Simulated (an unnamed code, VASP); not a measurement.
# ScGa3P2 in VASP and in the unnamed code

```xyz
6
Lattice="5.0923 0.0000 0.0000 0.0000 5.0923 0.0000 0.0000 0.0000 5.3610" Properties=species:S:1:pos:R:3 pbc="T T T"
Sc    2.5462    2.5462    0.0000
Ga    2.5462    2.5462    2.6805
Ga    0.0000    0.0000    1.3052
Ga    0.0000    0.0000    4.0558
P     0.0000    2.5462    0.0000
P     2.5462    0.0000    0.0000
```

Alike in both runs: task relaxation of cell and atoms; functional PBE; k mesh 8 × 8 × 8; occupations gaussian, width 0.1 eV; no spin polarisation.

```csv
,VASP,unnamed code
version,VASP 6.6.1,unnamed code
potentials or method,"VASP PAW PBE potentials, release 64 (Sc_sv, Ga_d, P)","scalar-relativistic, plane waves, PAW"
plane-wave cutoff (eV),600,420
valence electrons in the cell,60,60
```

```csv
,VASP,unnamed code,unnamed code less VASP
"gap on the k mesh at the Fermi level, each at its own relaxed structure (eV)",none,none,-
relaxed volume (Å³/atom),23.21,23.16,-0.052
relaxed length of the cell vector where the two differ most in proportion (Å),5.413,5.408,-0.0048
```

A gap of «none» marks a metal or a gap that the smearing closes.

How long it took:

|  | VASP | unnamed code |
| --- | --- | --- |
| wall time | not given | 51 s |
| run on | 1 core | 1 thread |
| processor | Intel Xeon 8259CL | AMD EPYC 9R45 (Zen 5) |
| launch command | `mpirun -np 1 vasp_std > vasp.out` | `dft run input.yaml --threads 1 --pin off --max-ram 2560MiB --backend cpu --events-out ev --progress --plain --runs-dir out` |

Each time is that of a single run on a shared host, so it is rough. The unnamed code's time covers its whole relaxation, of 5 steps. The unnamed code was a development build. These times show the scale of the cost.
